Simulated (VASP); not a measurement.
# Pd (Fm-3m) in VASP: a series of runs, part 2 of 2

VASP 6.6.1.

## (3) Single point, PBE

Contents of INCAR:

```
PREC = Accurate
ENCUT = 500
EDIFF = 1E-6
ISMEAR = -1
SIGMA = 0.02
LREAL = False
LASPH = True
NELM = 120
ALGO = Normal
ISIF = 2
LWAVE = False
LCHARG = False
GGA = PE
NBANDS = 11
GGA_COMPAT = False
```

Contents of KPOINTS:

```
Automatic mesh
0
Gamma
  12 12 12
```

Contents of POSCAR:

```
Pd
1.0
    0.0000000000      1.9528092299      1.9528092299
    1.9528092299      0.0000000000      1.9528092299
    1.9528092299      1.9528092299      0.0000000000
Pd
1
Direct
    0.0000000000      0.0000000000      0.0000000000
```

Potentials or basis: VASP PAW PBE potentials, release 64 (Pd).

Started as:

```console
$ cat potpaw_PBE.64/Pd/POTCAR > POTCAR
$ mpirun -np 1 vasp_std > vasp.out
```

OUTCAR:

```text
PREC = Accurate
   ENCUT = 500
   EDIFF = 1E-6
   ISMEAR = -1
   LREAL = False
   LASPH = True
   NELM = 120
   ISIF = 2
   GGA = PE

 ion  position               nearest neighbor table
   1  0.000  0.000  0.000-

  LATTYP: Found a face centered cubic cell.
 ALAT       =     3.9056184598

  Lattice vectors:

 A1 = (   0.0000000000,   1.9528092299,   1.9528092299)
 A2 = (   1.9528092299,   0.0000000000,   1.9528092299)
 A3 = (   1.9528092299,   1.9528092299,   0.0000000000)

Analysis of symmetry for initial positions (statically):
=====================================================================
 Subroutine PRICEL returns:
 Original cell was already a primitive cell.

 Routine SETGRP: Setting up the symmetry group for a
 face centered cubic supercell.

 Subroutine GETGRP returns: Found 48 space group operations
 (whereof 48 operations were pure point group operations)
 out of a pool of 48 trial point group operations.

The static configuration has the point symmetry O_h .

Analysis of symmetry for dynamics (positions and initial velocities):
=====================================================================
 Subroutine PRICEL returns:
 Original cell was already a primitive cell.

 Routine SETGRP: Setting up the symmetry group for a
 face centered cubic supercell.

 Subroutine GETGRP returns: Found 48 space group operations
 (whereof 48 operations were pure point group operations)
 out of a pool of 48 trial point group operations.

The dynamic configuration has the point symmetry O_h .

 Subroutine INISYM returns: Found 48 space group operations
 (whereof 48 operations are pure point group operations),
 and found     1 'primitive' translations

----------------------------------------------------------------------------------------

                                     Primitive cell

  volume of cell :      14.8939

  direct lattice vectors                    reciprocal lattice vectors
     0.000000000  1.952809230  1.952809230    -0.256041395  0.256041395  0.256041395
     1.952809230  0.000000000  1.952809230     0.256041395 -0.256041395  0.256041395
     1.952809230  1.952809230  0.000000000     0.256041395  0.256041395 -0.256041395

  length of vectors
     2.761689298  2.761689298  2.761689298     0.443476706  0.443476706  0.443476706

  position of ions in fractional coordinates (direct lattice)
     0.000000000  0.000000000  0.000000000

  ion indices of the primitive-cell ions
   primitive index   ion index
                 1           1

----------------------------------------------------------------------------------------

 KPOINTS: Automatic mesh

Automatic generation of k-mesh.
 Grid dimensions read from file:
 generate k-points for:   12   12   12

 Generating k-lattice:

  Cartesian coordinates                     Fractional coordinates (reciprocal lattice)
    -0.021336783  0.021336783  0.021336783     0.083333333  0.000000000  0.000000000
     0.021336783 -0.021336783  0.021336783     0.000000000  0.083333333  0.000000000
     0.021336783  0.021336783 -0.021336783     0.000000000  0.000000000  0.083333333

  Length of vectors
     0.036956392  0.036956392  0.036956392

  Shift w.r.t. Gamma in fractional coordinates (k-lattice)
     0.000000000  0.000000000  0.000000000

 Subroutine IBZKPT returns following result:
 ===========================================

 Found     72 irreducible k-points:

 Following reciprocal coordinates:
            Coordinates               Weight
  0.000000  0.000000  0.000000      1.000000
  0.083333  0.000000  0.000000      8.000000
  0.166667  0.000000  0.000000      8.000000
  0.250000  0.000000  0.000000      8.000000
  0.333333  0.000000  0.000000      8.000000
  0.416667  0.000000  0.000000      8.000000
[... 16 lines left out ...]
  0.500000  0.166667  0.000000     24.000000
 -0.416667  0.166667  0.000000     24.000000
 [... further k-points ...]
   k-points           NKPTS =     72   k-points in BZ     NKDIM =     72   number of bands    NBANDS=     11
   number of dos      NEDOS =    301   number of ions     NIONS =      1
   total plane-waves  NPLWV =   8000
   dimension x,y,z NGX =    20 NGY =   20 NGZ =   20
   dimension x,y,z NGXF=    40 NGYF=   40 NGZF=   40
   ions per type =               1
   NGX,Y,Z   is equivalent  to a cutoff of  12.04, 12.04, 12.04 a.u.
   NGXF,Y,Z  is equivalent  to a cutoff of  24.08, 24.08, 24.08 a.u.
 SYSTEM =  unknown system
   PREC   = accura    normal or accurate (medium, high low for compatibility)
   ISTART =      0    job   : 0-new  1-cont  2-samecut
   ICHARG =      2    charge: 1-file 2-atom 10-const
   ISPIN  =      1    spin polarized calculation?
   LNONCOLLINEAR =      F non collinear calculations
   LSORBIT =      F    spin-orbit coupling
   LASPH  =      T    aspherical Exc in radial PAW
   ENCUT  =  500.0 eV  36.75 Ry    6.06 a.u.   5.04  5.04  5.04*2*pi/ulx,y,z
   NELM   =    120;   NELMIN=  2; NELMDL= -5     # of ELM steps
   EDIFF  = 0.1E-05   stopping-criterion for ELM
   LREAL  =      F    real-space projection
   EDIFFG = 0.1E-04   stopping-criterion for IOM
   NSW    =      0    number of steps for IOM
   IBRION =     -1    ionic relax: 0-MD 1-quasi-New 2-CG
   NFREE  =      0    steps in history (QN), initial steepest desc. (CG)
   ISIF   =      2    stress and relaxation
   ISYM   =      2    0-nonsym 1-usesym 2-fastsym
   POTIM  = 0.5000    time-step for ionic-motion
   TEBEG  =    0.0;   TEEND  =   0.0 temperature during run
   PSTRESS=    0.0 pullay stress
   NELECT =      10.0000    total number of electrons
   NUPDOWN=      -1.0000    fix difference up-down
   EMIN   =  10.00;   EMAX   =-10.00  energy-range for DOS
   EFERMI =   0.00;   METHOD = LEGACY
   ISMEAR =    -1;   SIGMA  =   0.02  broadening in eV -4-tet -1-fermi 0-gaus
   EFERMI_NEDOS =   21; number of points for ismear=-14 and -15
   IALGO  =     38    algorithm
   IMIX   =      4    mixing-type and parameters
     AMIX     =   0.40;   BMIX     =  1.00
     AMIX_MAG =   1.60;   BMIX_MAG =  1.00
  volume/ion in A,a.u.               =      14.89       100.51
  Fermi-wavevector in a.u.,A,eV,Ry     =   1.433524  2.708968 27.959857  2.054991
  Thomas-Fermi vector in A             =   2.553033
   LORBIT       =      0    0 simple, 1 ext, 2 COOP (PROOUT), +10 PAW based schemes
   GGA     = PE    functional components
   LHFCALC =     F    Hartree Fock is set to
   AEXX    =    0.0000 exact exchange contribution
   IVDW    =     0    specifies the selected vdW correction
   LEPSILON=     F    determine dielectric tensor
   LRPA    =     F    only Hartree local field effects (RPA)
 non-spin polarized calculation
  energy-cutoff  :      500.00
  volume of cell :       14.89
 maximum number of plane-waves:       388
   NGX =  9   NGY =  9   NGZ =  9

 number of electron      10.0000000 magnetization

 number of electron       9.9999997 magnetization

 Free energy of the ion-electron system (eV)
  ---------------------------------------------------
  ext. energy  EPLUGINS =         0.00000000
  ---------------------------------------------------
  free energy    TOTEN  =        -5.21529927 eV

  energy without entropy =       -5.21076949  energy(sigma->0) =       -5.21303438

 E-fermi :   9.5817     XC(G=0): -13.1259

 val. band max:        9.5791677166   @ k =  -0.2500   0.4167   0.1667
 cond. band min:       9.5821304894   @ k =  -0.4167   0.3333   0.0833
 fundamental gap:      0.0029627728
 Fermi energy:         9.5817119805

 k-point     1 :       0.0000    0.0000    0.0000
  band No.  band energies     occupation
      1       2.5553      2.00000
      2       6.8157      2.00000
      3       6.8157      2.00000
      4       6.8157      2.00000
      5       8.4019      2.00000
      6       8.4019      2.00000
      7      26.8069      0.00000
      8      31.5315      0.00000
      9      31.5315      0.00000
     10      31.5315      0.00000
     11      35.8540      0.00000

 k-point     2 :       0.0833    0.0000    0.0000
  band No.  band energies     occupation
      1       2.8034      2.00000
      2       6.7315      2.00000
      3       6.8993      2.00000
      4       6.8993      2.00000
      5       8.3639      2.00000
      6       8.3639      2.00000
      7      27.0502      0.00000
      8      30.0374      0.00000
      9      31.8107      0.00000
     10      31.8107      0.00000
     11      35.9394      0.00000
[... 295 lines left out ...]
 k-point    24 :      -0.4167    0.1667    0.0000
  band No.  band energies     occupation
      1       4.9966      2.00000
      2       6.3513      2.00000
      3       7.2998      2.00000
      4       7.7174      2.00000
      5       9.3613      1.99997
      6      13.2173      0.00000
      7      17.1370      0.00000
      8      25.3873      0.00000
      9      28.4281      0.00000
     10      29.4091      0.00000
     11      35.9410      0.00000

 [... further k-points ...]
[... 5 lines left out ...]
  --------------------------------------------------------------------------------------
  -------------------------------------------------------------------------------------
  Total        0.4349373      0.4349373      0.4349373      0.0000000     -0.0000000     -0.0000000
  in kB       46.7872747     46.7872747     46.7872747      0.0000000     -0.0000000     -0.0000000
  external PRESSURE =      46.7872747 kB  Pullay stress =       0.0000000 kB

 VOLUME and BASIS-vectors are now :
 -----------------------------------------------------------------------------
  energy-cutoff  :      500.00
  volume of cell :       14.89
      direct lattice vectors                 reciprocal lattice vectors
     0.000000000  1.952809230  1.952809230    -0.256041395  0.256041395  0.256041395
     1.952809230  0.000000000  1.952809230     0.256041395 -0.256041395  0.256041395
     1.952809230  1.952809230  0.000000000     0.256041395  0.256041395 -0.256041395

 POSITION                                       TOTAL-FORCE (eV/Angst)
 -----------------------------------------------------------------------------------
      0.00000      0.00000      0.00000         0.000000      0.000000      0.000000
 -----------------------------------------------------------------------------------
    total drift:                                0.000000      0.000000      0.000000

  FREE ENERGIE OF THE ION-ELECTRON SYSTEM (eV)
  ---------------------------------------------------
  free  energy   TOTEN  =        -5.2152992662 eV

  energy  without entropy=       -5.2107694865  energy(sigma->0) =       -5.21303438
```

OSZICAR:

```text
N       E                     dE             d eps       ncg     rms          rms(c)
DAV:   1     0.401906361684E+02    0.40191E+02   -0.50409E+03  1608   0.825E+02
DAV:   2    -0.494734307948E+01   -0.45138E+02   -0.43717E+02  1770   0.178E+02
DAV:   3    -0.549636387081E+01   -0.54902E+00   -0.54770E+00  1878   0.203E+01
DAV:   4    -0.549900360420E+01   -0.26397E-02   -0.26394E-02  1935   0.152E+00
DAV:   5    -0.549903271741E+01   -0.29113E-04   -0.29112E-04  2070   0.139E-01    0.753E+00
DAV:   6    -0.522913121926E+01    0.26990E+00   -0.10763E+00  1944   0.849E+00    0.366E+00
DAV:   7    -0.521880666818E+01    0.10325E-01   -0.23668E-02  2079   0.107E+00    0.191E+00
DAV:   8    -0.521546168339E+01    0.33450E-02   -0.32268E-03  1913   0.534E-01    0.164E-01
DAV:   9    -0.521529311733E+01    0.16857E-03   -0.78050E-04  1989   0.234E-01    0.179E-02
DAV:  10    -0.521529974676E+01   -0.66294E-05   -0.47449E-06  2101   0.158E-02    0.601E-03
DAV:  11    -0.521529926619E+01    0.48057E-06   -0.14344E-06  1410   0.974E-03
   1 F= -.52152993E+01 E0= -.52130344E+01  d E =-.452978E-02
```

stdout:

```text
POSCAR found type information on POSCAR Pd
 POSCAR found :  1 types and       1 ions
 scaLAPACK will be used
 LDA part: xc-table for (Slater+PW92), standard interpolation
 POSCAR, INCAR and KPOINTS ok, starting setup
 FFT: planning ... GRIDC
 FFT: planning ... GRID_SOFT
 FFT: planning ... GRID
 WAVECAR not read
 entering main loop
```

It took 6.9 s on 1 thread of Intel Xeon 8481C, shared host; peak memory 0.13 GiB.

What came out:

- Free energy: -5.2153 eV
- Pressure: 4.7 GPa
- Band gap on the k mesh: zero (bands 5 and 6 overlap by 1.56 eV)

Levels at points of the mesh, in eV from the Fermi level:
```csv
k point,band 3,band 4,band 5,band 6,band 7,band 8
"(0.00, 0.00, 0.00)",-2.77,-2.77,-1.18,-1.18,17.23,21.95
"(0.50, 0.00, 0.00)",-2.81,0.00,0.00,1.08,7.28,16.58
"(0.50, 0.50, 0.00)",-0.03,0.31,0.31,3.39,10.71,13.20
```

Caveat: the cell stands under pressure.
